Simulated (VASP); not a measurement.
# InAs in VASP: notebook

Runs on InAs. Level: PBE+D3(BJ). Tasks: single point.

Everything below comes from runs of VASP 6.6.1. Logs are shortened: lines on timing, memory, paths and dates and some standing lists are left out, and cuts for length are marked.

### Step 1. The cell of the first run

The cell holds a slab with vacuum, 4 atoms: a = 4.335 Å, b = 4.335 Å, c = 18.839 Å, α = 90.00°, β = 90.00°, γ = 120.00°.

### Step 2. Single point, PBE+D3(BJ) (layers slid over each other, then relaxed in part)

Input file INCAR:

```
PREC = Accurate ; ENCUT = 400
EDIFF = 1E-6 ; ISMEAR = 0
SIGMA = 0.05 ; LREAL = False
LASPH = True ; NELM = 120
ALGO = Normal ; ISIF = 2
LWAVE = False ; LCHARG = False
LDIPOL = True ; IDIPOL = 3
DIPOL = 0.5 0.5 0.353 ; GGA = PE
IVDW = 12 ; NBANDS = 26
GGA_COMPAT = False ; NELMDL = -8
```

Input file KPOINTS:

```
Automatic mesh
0
Gamma
  6 6 1
```

Input file POSCAR:

```
InAs
1.0
    4.3353547912      0.0000000000      0.0000000000
   -2.1676773956      3.7545273836      0.0000000000
    0.0000000000      0.0000000000     18.8390652132
In As
2 2
Direct
    0.3333333333      0.6666666667      0.2775432359
    0.8888888889      1.4444444445      0.4680200092
    0.6666666667      0.3333333334      0.2388653550
    1.2222222222      1.1111111111      0.4289200291
```

Potentials or basis: VASP PAW PBE potentials, release 64 (In_d, As).

On the command line:

```bash
$ cat potpaw_PBE.64/In_d/POTCAR potpaw_PBE.64/As/POTCAR > POTCAR
$ mpirun -np 1 vasp_std > vasp.out
```

OUTCAR:

```text
PREC = Accurate
   ENCUT = 400
   EDIFF = 1E-6
   ISMEAR = 0
   LREAL = False
   LASPH = True
   NELM = 120
   ISIF = 2
   GGA = PE
   IVDW = 12
   NELMDL = -8
 IVDW          = 12

 ion  position               nearest neighbor table
   1  0.333  0.667  0.278-   3 2.61   3 2.61   3 2.61   2 3.96
   2  0.889  0.444  0.468-   4 2.61   4 2.61   4 2.61   1 3.96
   3  0.667  0.333  0.239-   1 2.61   1 2.61   1 2.61
   4  0.222  0.111  0.429-   2 2.61   2 2.61   2 2.61

  LATTYP: Found a hexagonal cell.
 ALAT       =     4.3353547912
 C/A-ratio  =     4.3454494777

  Lattice vectors:

 A1 = (   4.3353547912,   0.0000000000,   0.0000000000)
 A2 = (  -2.1676773956,   3.7545273836,   0.0000000000)
 A3 = (   0.0000000000,   0.0000000000,  18.8390652132)

Analysis of symmetry for initial positions (statically):
=====================================================================
 Subroutine PRICEL returns:
 Original cell was already a primitive cell.

 Routine SETGRP: Setting up the symmetry group for a
 hexagonal supercell.

 Subroutine GETGRP returns: Found  2 space group operations
 (whereof  2 operations were pure point group operations)
 out of a pool of 24 trial point group operations.

The static configuration has the point symmetry C_1h.

Analysis of symmetry for dynamics (positions and initial velocities):
=====================================================================
 Subroutine PRICEL returns:
 Original cell was already a primitive cell.

 Routine SETGRP: Setting up the symmetry group for a
 hexagonal supercell.

 Subroutine GETGRP returns: Found  2 space group operations
 (whereof  2 operations were pure point group operations)
 out of a pool of 24 trial point group operations.

The dynamic configuration has the point symmetry C_1h.

 Subroutine INISYM returns: Found  2 space group operations
 (whereof  2 operations are pure point group operations),
 and found     1 'primitive' translations

----------------------------------------------------------------------------------------

                                     Primitive cell

  volume of cell :     306.6474

  direct lattice vectors                    reciprocal lattice vectors
     4.335354791  0.000000000  0.000000000     0.230661629  0.133172554  0.000000000
    -2.167677396  3.754527384  0.000000000     0.000000000  0.266345108  0.000000000
     0.000000000  0.000000000 18.839065213     0.000000000  0.000000000  0.053081190

  length of vectors
     4.335354791  4.335354791 18.839065213     0.266345108  0.266345108  0.053081190

  position of ions in fractional coordinates (direct lattice)
     0.333333333  0.666666667  0.277543236
     0.888888889  0.444444445  0.468020009
     0.666666667  0.333333333  0.238865355
     0.222222222  0.111111111  0.428920029

  ion indices of the primitive-cell ions
   primitive index   ion index
                 1           1
                 2           2
                 3           3
                 4           4

----------------------------------------------------------------------------------------

 KPOINTS: Automatic mesh

Automatic generation of k-mesh.
 Grid dimensions read from file:
 generate k-points for:    6    6    1

 Generating k-lattice:

  Cartesian coordinates                     Fractional coordinates (reciprocal lattice)
     0.038443605  0.022195426  0.000000000     0.166666667 -0.000000000  0.000000000
     0.000000000  0.044390851  0.000000000     0.000000000  0.166666667  0.000000000
     0.000000000  0.000000000  0.053081190     0.000000000  0.000000000  1.000000000

  Length of vectors
     0.044390851  0.044390851  0.053081190

  Shift w.r.t. Gamma in fractional coordinates (k-lattice)
     0.000000000  0.000000000  0.000000000

 Subroutine IBZKPT returns following result:
 ===========================================

 Found     13 irreducible k-points:

 Following reciprocal coordinates:
            Coordinates               Weight
  0.000000  0.000000  0.000000      1.000000
  0.166667  0.000000  0.000000      2.000000
  0.000000  0.166667  0.000000      4.000000
  0.333333  0.000000  0.000000      2.000000
  0.000000  0.333333  0.000000      4.000000
  0.500000  0.000000  0.000000      1.000000
  0.000000  0.500000  0.000000      2.000000
  0.166667  0.166667  0.000000      4.000000
 -0.166667  0.333333  0.000000      2.000000
  0.333333  0.166667  0.000000      4.000000
 -0.166667  0.500000  0.000000      4.000000
  0.500000  0.333333  0.000000      4.000000
  0.333333  0.333333  0.000000      2.000000
   k-points           NKPTS =     13   k-points in BZ     NKDIM =     13   number of bands    NBANDS=     26
   number of dos      NEDOS =    301   number of ions     NIONS =      4
   total plane-waves  NPLWV =  98784
   dimension x,y,z NGX =    28 NGY =   28 NGZ =  126
   dimension x,y,z NGXF=    56 NGYF=   56 NGZF=  252
   ions per type =               2   2
   NGX,Y,Z   is equivalent  to a cutoff of  10.74, 10.74, 11.12 a.u.
   NGXF,Y,Z  is equivalent  to a cutoff of  21.47, 21.47, 22.24 a.u.
 SYSTEM =  unknown system
   PREC   = accura    normal or accurate (medium, high low for compatibility)
   ISTART =      0    job   : 0-new  1-cont  2-samecut
   ICHARG =      2    charge: 1-file 2-atom 10-const
   ISPIN  =      1    spin polarized calculation?
   LNONCOLLINEAR =      F non collinear calculations
   LSORBIT =      F    spin-orbit coupling
   LASPH  =      T    aspherical Exc in radial PAW
   ENCUT  =  400.0 eV  29.40 Ry    5.42 a.u.   7.07  7.07 30.72*2*pi/ulx,y,z
   NELM   =    120;   NELMIN=  2; NELMDL= -8     # of ELM steps
   EDIFF  = 0.1E-05   stopping-criterion for ELM
   LREAL  =      F    real-space projection
   EDIFFG = 0.1E-04   stopping-criterion for IOM
   NSW    =      0    number of steps for IOM
   IBRION =     -1    ionic relax: 0-MD 1-quasi-New 2-CG
   NFREE  =      0    steps in history (QN), initial steepest desc. (CG)
   ISIF   =      2    stress and relaxation
   ISYM   =      2    0-nonsym 1-usesym 2-fastsym
   POTIM  = 0.5000    time-step for ionic-motion
   TEBEG  =    0.0;   TEEND  =   0.0 temperature during run
   PSTRESS=    0.0 pullay stress
   NELECT =      36.0000    total number of electrons
   NUPDOWN=      -1.0000    fix difference up-down
   EMIN   =  10.00;   EMAX   =-10.00  energy-range for DOS
   EFERMI =   0.00;   METHOD = LEGACY
   ISMEAR =     0;   SIGMA  =   0.05  broadening in eV -4-tet -1-fermi 0-gaus
   EFERMI_NEDOS =   21; number of points for ismear=-14 and -15
   IALGO  =     38    algorithm
   IMIX   =      4    mixing-type and parameters
     AMIX     =   0.40;   BMIX     =  1.00
     AMIX_MAG =   1.60;   BMIX_MAG =  1.00
  volume/ion in A,a.u.               =      76.66       517.34
  Fermi-wavevector in a.u.,A,eV,Ry     =   0.801609  1.514821  8.742790  0.642577
  Thomas-Fermi vector in A             =   1.909129
   LORBIT       =      0    0 simple, 1 ext, 2 COOP (PROOUT), +10 PAW based schemes
   GGA     = PE    functional components
   LHFCALC =     F    Hartree Fock is set to
   AEXX    =    0.0000 exact exchange contribution
   IVDW    =    12    specifies the selected vdW correction
   LEPSILON=     F    determine dielectric tensor
   LRPA    =     F    only Hartree local field effects (RPA)
 non-spin polarized calculation
 Gauss-broadening in eV      SIGMA  =   0.05
  energy-cutoff  :      400.00
  volume of cell :      306.65
 maximum number of plane-waves:      5613
   NGX = 15   NGY = 15   NGZ = 61

 number of electron      36.0000007 magnetization

 dipolmoment           0.000000      0.000000     -0.137799 electrons x Angstroem

 Free energy of the ion-electron system (eV)
  ---------------------------------------------------
  ext. energy  EPLUGINS =         0.00000000
  ---------------------------------------------------
  free energy    TOTEN  =       -13.82390328 eV

  energy without entropy =      -13.82390328  energy(sigma->0) =      -13.82390328

 E-fermi :  -1.2163     XC(G=0):  -4.0431

 val. band max:       -1.4344121561   @ k =   0.0000   0.0000   0.0000
 cond. band min:      -0.9959220580   @ k =   0.0000   0.5000   0.0000
 fundamental gap:      0.4384900981
 Fermi energy:        -1.2162817838

 k-point     1 :       0.0000    0.0000    0.0000
  band No.  band energies     occupation
      1     -16.1037      2.00000
      2     -16.0105      2.00000
      3     -16.0038      2.00000
      4     -15.9252      2.00000
      5     -15.9165      2.00000
      6     -15.5505      2.00000
[... 18 lines left out ...]
     25       3.2529      0.00000
     26       3.5337      0.00000

 k-point     2 :       0.1667    0.0000    0.0000
  band No.  band energies     occupation
      1     -16.1017      2.00000
      2     -16.0137      2.00000
      3     -16.0061      2.00000
      4     -15.9287      2.00000
      5     -15.9082      2.00000
      6     -15.5482      2.00000
[... 18 lines left out ...]
     25       3.4314      0.00000
     26       3.7143      0.00000

 k-point     3 :       0.0000    0.1667    0.0000
  band No.  band energies     occupation
      1     -16.1035      2.00000
      2     -16.0168      2.00000
      3     -16.0011      2.00000
      4     -15.9241      2.00000
      5     -15.9127      2.00000
      6     -15.5477      2.00000
[... 253 lines left out ...]
 k-point    12 :       0.5000    0.3333    0.0000
  band No.  band energies     occupation
      1     -16.1199      2.00000
      2     -16.0157      2.00000
      3     -15.9999      2.00000
      4     -15.9317      2.00000
      5     -15.8866      2.00000
      6     -15.5572      2.00000
[... 18 lines left out ...]
     25       4.6618      0.00000
     26       4.9687      0.00000

 k-point    13 :       0.3333    0.3333    0.0000
  band No.  band energies     occupation
      1     -16.1177      2.00000
      2     -16.0152      2.00000
      3     -16.0022      2.00000
      4     -15.9291      2.00000
      5     -15.8893      2.00000
      6     -15.5545      2.00000
[... 18 lines left out ...]
     25       4.5845      0.00000
     26       5.1514      0.00000

------------------------ aborting loop because EDIFF is reached ----------------------------------------

 vacuum level on the upper side and lower side of the slab       (xc-potential included)        -0.749         0.736

 Edisp (eV)   -0.84100

 E8    (eV) :    -0.4066

  FORCE on cell =-STRESS in cart. coord.  units (eV):
  Direction    XX          YY          ZZ          XY          YZ          ZX
  --------------------------------------------------------------------------------------
  -------------------------------------------------------------------------------------
  Total      -0.04953    -0.32755    -0.03523     0.24077    -0.19364    -0.33539
  in kB      -0.25877    -1.71139    -0.18408     1.25800    -1.01172    -1.75235
  external pressure =       -0.72 kB  Pullay stress =        0.00 kB

 VOLUME and BASIS-vectors are now :
 -----------------------------------------------------------------------------
  energy-cutoff  :      400.00
  volume of cell :      306.65
      direct lattice vectors                 reciprocal lattice vectors
     4.335354791  0.000000000  0.000000000     0.230661629  0.133172554  0.000000000
    -2.167677396  3.754527384  0.000000000     0.000000000  0.266345108  0.000000000
     0.000000000  0.000000000 18.839065213     0.000000000  0.000000000  0.053081190

 POSITION                                       TOTAL-FORCE (eV/Angst)
 -----------------------------------------------------------------------------------
     -0.00000      2.50302      5.22866        -0.049465     -0.028559      0.004250
      2.89024      1.66868      8.81706         0.003867      0.002232      0.007036
      2.16768      1.25151      4.50000         0.133755      0.077224     -0.004004
      0.72256      0.41717      8.08045        -0.088156     -0.050897     -0.007282
 -----------------------------------------------------------------------------------
    total drift:                                0.000490      0.000281      0.000995

  FREE ENERGIE OF THE ION-ELECTRON SYSTEM (eV)
  ---------------------------------------------------
  free  energy   TOTEN  =       -14.6649059172 eV

  energy  without entropy=      -14.6649059172  energy(sigma->0) =      -14.66490592

 vacuum level on the upper side and lower side of the slab         2.489         4.023
```

It took 1.9 min on 1 thread of Intel Xeon 8481C, shared host; peak memory 0.34 GiB.

What came out:

```yaml
Free_energy: -14.6649 eV
Largest_force: 0.154 eV/Å
Band_gap_on_the_k_mesh: 0.44 eV (least direct gap 0.62 eV)
Dispersion_energy_per_atom: -0.210 eV
```

Forces on the atoms (eV/Å):
```
In  -0.049 -0.029  0.004
In   0.004  0.002  0.007
As   0.134  0.077 -0.004
As  -0.088 -0.051 -0.007
```

Caveat: the cell differs from its parent crystal (layers slid over each other, then relaxed in part); semilocal functionals underestimate gaps, and a narrow one can read as zero; spin-orbit coupling is left out, which moves the levels of the heavy elements.

### Step 3. Single point, PBE+D3(BJ) (layers slid over each other, then relaxed in part)

Input file INCAR:

```
PREC = Accurate ; ENCUT = 400
EDIFF = 1E-6 ; ISMEAR = 0
SIGMA = 0.05 ; LREAL = F
LASPH = T ; NELM = 120
ALGO = Normal ; ISIF = 2
LWAVE = F ; LCHARG = T
LDIPOL = T ; IDIPOL = 3
DIPOL = 0.5 0.5 0.352 ; GGA = PE
IVDW = 12 ; LELF = T
LVHAR = T ; LVACPOTAV = T
NBANDS = 26 ; GGA_COMPAT = F
NELMDL = -8
```

KPOINTS is that of step 2.

Input file POSCAR:

```
InAs
1.0
    4.3353547912      0.0000000000      0.0000000000
   -2.1676773956      3.7545273836      0.0000000000
    0.0000000000      0.0000000000     18.8390652132
In As
2 2
Direct
    0.3333333333      0.6666666667      0.2792672720
    0.1111111111      1.2222222222      0.4659395373
    0.6666666666      0.3333333333      0.2388653550
    0.4444444444      0.8888888889      0.4253625836
```

Potentials or basis: VASP PAW PBE potentials, release 64 (In_d, As).

On the command line:

```bash
$ cat potpaw_PBE.64/In_d/POTCAR potpaw_PBE.64/As/POTCAR > POTCAR
$ mpirun -np 1 vasp_std > vasp.out
```

OUTCAR:

```text
PREC = Accurate
   ENCUT = 400
   EDIFF = 1E-6
   ISMEAR = 0
   LREAL = F
   LASPH = T
   NELM = 120
   ISIF = 2
   GGA = PE
   IVDW = 12
   NELMDL = -8
 IVDW          = 12

 ion  position               nearest neighbor table
   1  0.333  0.667  0.279-   3 2.62   3 2.62   3 2.62   4 2.88   2 3.89
   2  0.111  0.222  0.466-   4 2.62   4 2.62   4 2.62   1 3.89
   3  0.667  0.333  0.239-   1 2.62   1 2.62   1 2.62
   4  0.444  0.889  0.425-   2 2.62   2 2.62   2 2.62   1 2.88

  LATTYP: Found a hexagonal cell.
 ALAT       =     4.3353547912
 C/A-ratio  =     4.3454494777
[... 567 lines left out ...]
  --------------------------------------------------------------------------------------
  -------------------------------------------------------------------------------------
  Total       0.10506     0.30741    -0.02679     0.00000    -0.44862     0.00000
  in kB       0.54894     1.60616    -0.13999     0.00000    -2.34394     0.00000
  external pressure =        0.67 kB  Pullay stress =        0.00 kB

 VOLUME and BASIS-vectors are now :
 -----------------------------------------------------------------------------
  energy-cutoff  :      400.00
  volume of cell :      306.65
      direct lattice vectors                 reciprocal lattice vectors
     4.335354791  0.000000000  0.000000000     0.230661629  0.133172554  0.000000000
    -2.167677396  3.754527384  0.000000000     0.000000000  0.266345108  0.000000000
     0.000000000  0.000000000 18.839065213     0.000000000  0.000000000  0.053081190

 POSITION                                       TOTAL-FORCE (eV/Angst)
 -----------------------------------------------------------------------------------
     -0.00000      2.50302      5.26113        -0.000000     -0.048924      0.000727
      0.00000      0.83434      8.77787         0.000000      0.124758      0.006757
      2.16768      1.25151      4.50000        -0.000000      0.193603     -0.004052
     -0.00000      3.33736      8.01343         0.000000     -0.269437     -0.003433
 -----------------------------------------------------------------------------------
    total drift:                                0.000001     -0.000579     -0.001084

  FREE ENERGIE OF THE ION-ELECTRON SYSTEM (eV)
  ---------------------------------------------------
  free  energy   TOTEN  =       -14.8648464569 eV

  energy  without entropy=      -14.8648464568  energy(sigma->0) =      -14.86484646

 vacuum level on the upper side and lower side of the slab         2.345         4.180
```

OSZICAR:

```text
N       E                     dE             d eps       ncg     rms          rms(c)
DAV:   1     0.252881259099E+03    0.25288E+03   -0.13180E+04   724   0.949E+02
DAV:   2     0.907015826535E+01   -0.24381E+03   -0.23916E+03   784   0.268E+02
DAV:   3    -0.140774808179E+02   -0.23148E+02   -0.23039E+02   840   0.110E+02
[... 18 lines left out ...]
DAV:  22    -0.140176893010E+02   -0.26013E-04   -0.64196E-07   664   0.412E-03    0.380E-03
DAV:  23    -0.140177172780E+02   -0.27977E-04   -0.11912E-06   612   0.485E-03    0.976E-04
DAV:  24    -0.140177266266E+02   -0.93487E-05   -0.30679E-07   584   0.265E-03    0.500E-04
DAV:  25    -0.140177331732E+02   -0.65466E-05   -0.34416E-07   552   0.218E-03    0.551E-04
DAV:  26    -0.140177339375E+02   -0.76432E-06   -0.34859E-08   588   0.104E-03
   1 F= -.14864846E+02 E0= -.14864846E+02  d E =-.368607E-10
```

stdout:

```text
POSCAR found type information on POSCAR InAs
 POSCAR found :  2 types and       4 ions
 scaLAPACK will be used
 LDA part: xc-table for (Slater+PW92), standard interpolation
 POSCAR, INCAR and KPOINTS ok, starting setup
 FFT: planning ... GRIDC
 FFT: planning ... GRID_SOFT
 FFT: planning ... GRID
 WAVECAR not read
 entering main loop
 -----------------------------------------------------------------------------
|                                                                             |
|           W    W    AA    RRRRR   N    N  II  N    N   GGGG   !!!           |
|           W    W   A  A   R    R  NN   N  II  NN   N  G    G  !!!           |
|           W    W  A    A  R    R  N N  N  II  N N  N  G       !!!           |
|           W WW W  AAAAAA  RRRRR   N  N N  II  N  N N  G  GGG   !            |
|           WW  WW  A    A  R   R   N   NN  II  N   NN  G    G                |
|           W    W  A    A  R    R  N    N  II  N    N   GGGG   !!!           |
|                                                                             |
|     Did not find any points to average over, which means that no vacuum     |
|     field-free region was found. Please increase the size of  your cell     |
|     in the dimension of the dipole correction to obtain accurate            |
|     workfunction values.                                                    |
|                                                                             |
 -----------------------------------------------------------------------------
```

Run time: 3.4 min. Hardware: 1 thread of Intel Xeon 8481C, shared host; peak memory 0.33 GiB.

Results:

| Item | Value |
| --- | --- |
| Free energy | -14.8648 eV |
| Largest force | 0.269 eV/Å |
| Band gap on the k mesh | 0.42 eV |
| Dispersion energy per atom | -0.212 eV |

Forces on the atoms (eV/Å):
```
In   0.000 -0.049  0.001
In   0.000  0.125  0.007
As   0.000  0.194 -0.004
As   0.000 -0.269 -0.003
```

Levels at points of the mesh, in eV from the valence-band top:
```tsv
k point	band 15	band 16	band 17	band 18	band 19	band 20	band 21	band 22
(0.00, 0.00, 0.00)	-1.09	-1.05	-0.01	0.00	0.42	0.96	1.95	3.80
(0.50, 0.00, 0.00)	-2.40	-2.21	-1.17	-0.58	0.84	1.51	2.27	3.22
(0.00, 0.50, 0.00)	-2.29	-1.95	-1.14	-0.97	0.50	1.58	2.44	3.72
```

Caveat: the cell differs from its parent crystal (layers slid over each other, then relaxed in part); semilocal functionals underestimate gaps, and a narrow one can read as zero; spin-orbit coupling is left out, which moves the levels of the heavy elements.
